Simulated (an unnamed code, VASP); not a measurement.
**One calculation of TiC, two programs**

```xyz
2
Lattice="0.0000 2.2212 2.2212 2.2212 0.0000 2.2212 2.2212 2.2212 0.0000" Properties=species:S:1:pos:R:3 pbc="T T T"
Ti    0.0000    0.0000    0.0000
C     2.2212    2.2212    2.2212
```

Alike in both runs: functional PBE; k mesh 15 × 15 × 15; occupations fermi-dirac, width 1 eV; no spin polarisation.

The unnamed code relaxed the structure, and its values are those at the end. VASP's run is a single point on that final structure, the one shown.

|  | VASP | unnamed code |
| --- | --- | --- |
| version | VASP 6.6.1 | unnamed code |
| potentials or method | VASP PAW PBE potentials, release 64 (Ti_sv, C) | plane-wave PAW DFT |
| plane-wave cutoff (eV) | 600 | 420 |
| valence electrons in the cell | 16 | 16 |

The unnamed code gave:

| Quantity | Value |
| --- | --- |
| pressure (GPa) | 0.0 |

Estimate VASP's values.

pressure (GPa): 0.1.

How long it took:

|  | unnamed code | VASP |
| --- | --- | --- |
| wall time | 2.8 s | not given |
| run on | 8 threads | 1 core |
| processor | Arm Neoverse V1 | Intel Xeon 8259CL |
| launch command | `dft run input.yaml --threads 8 --pin off --max-ram 19783MiB --backend cpu --events-out ev --progress --plain --runs-dir out` | `mpirun -np 1 vasp_std > vasp.out` |

Each run was timed once on a shared host, so it is rough. The unnamed code's time covers its whole relaxation, of 7 steps. The unnamed code was a development build. These times show the scale of the cost.
